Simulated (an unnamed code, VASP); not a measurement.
## One calculation of C, two programs

Contents of INCAR:

```
SYSTEM = C
PREC = Accurate
ENCUT = 520
EDIFF = 1E-8
ISMEAR = -1
SIGMA = 0.08
LREAL = .False.
LASPH = .True.
NELM = 100
ALGO = Normal
ISIF = 2
LWAVE = .False.
LCHARG = .False.
GGA = PE
LEFG = .True.
NBANDS = 11
```

Contents of KPOINTS:

```
Automatic mesh
0
Gamma
  20 20 20
  0 0 0
```

POSCAR

```
C
1.0
   -0.0535020000      1.7566490000      1.7566490000
    1.7566490000     -0.0535020000      1.7566490000
    1.7566490000      1.7566490000     -0.0535020000
C
2
Direct
    0.5000000000      0.5000000000      0.5000000000
    0.7500000000      0.7500000000      0.7500000000
```

Input for the unnamed code:

```yaml
crystal:
  lattice:
    - [-0.053502, 1.756649, 1.756649]
    - [1.756649, -0.053502, 1.756649]
    - [1.756649, 1.756649, -0.053502]
  atoms:
    - { symbol: C, position: [0.5, 0.5, 0.5] }
    - { symbol: C, position: [0.75, 0.75, 0.75] }
kpoints:
  mp_grid: { grid: [20, 20, 20] }
scf:
  occupations: { method: fermi_dirac, width: 0.08 }
hamiltonian:
  xc: pbe
  pseudopotentials: { kind: all_electron, datasets: crystal }
output:
  forces: true
  stress: true
  eigenvalues: true
  efg: { contact_densities: true }
```

Change from the starting cell: equal xy, yz and zx shear strains of -3 %, crystal datasets.

Alike in both runs: task electric field gradients; functional PBE; k mesh 20 × 20 × 20; occupations fermi-dirac, width 0.08 eV; no spin polarisation.

|  | VASP | unnamed code |
| --- | --- | --- |
| version | VASP 6.6.1 | unnamed code |
| potentials or method | VASP PAW PBE potentials, release 64 (C), cutoff 520 eV | all-electron PAW with datasets made for the crystal, scalar-relativistic |

The unnamed code gave:

| Item | Value |
| --- | --- |
| gap on the k mesh at the Fermi level (eV) | 4.03 |
| pressure (GPa) | 3.2 |
| traceless stress, the component that is largest in VASP (GPa) | 17.68 |
| rms of the force components (eV/Å) | 0.163 |
| size of Vzz on the site where it differs most (V/Å²) | 6.3 |

What did VASP give for the same quantities?

gap on the k mesh at the Fermi level (eV): 4.02; pressure (GPa): 3.9; traceless stress, the component that is largest in VASP (GPa): 17.77; rms of the force components (eV/Å): 0.171; size of Vzz on the site where it differs most (V/Å²): 6.8.

Atom by atom the forces differ by 0.009 eV/Å (rms over components). The unnamed code ran all-electron here, and VASP with PAW potentials.

How long it took:

|  | unnamed code | VASP |
| --- | --- | --- |
| wall time | 17 s | not given |
| run on | 1 thread | 1 core |
| processor | Intel Xeon 6975P-C (Granite Rapids) | Intel Xeon Platinum 8488C (Sapphire Rapids) |
| launch command | `dft run input.yaml --threads 1 --pin off --max-ram 3072MiB --backend cpu --events-out ev --progress --plain --runs-dir out` | `mpirun -np 1 vasp_std > vasp.out` |

Each time is that of a single run on a host shared with other jobs, which can slow it. A time includes anything else that the run computed. The unnamed code was a development build. These times show the scale of the cost.
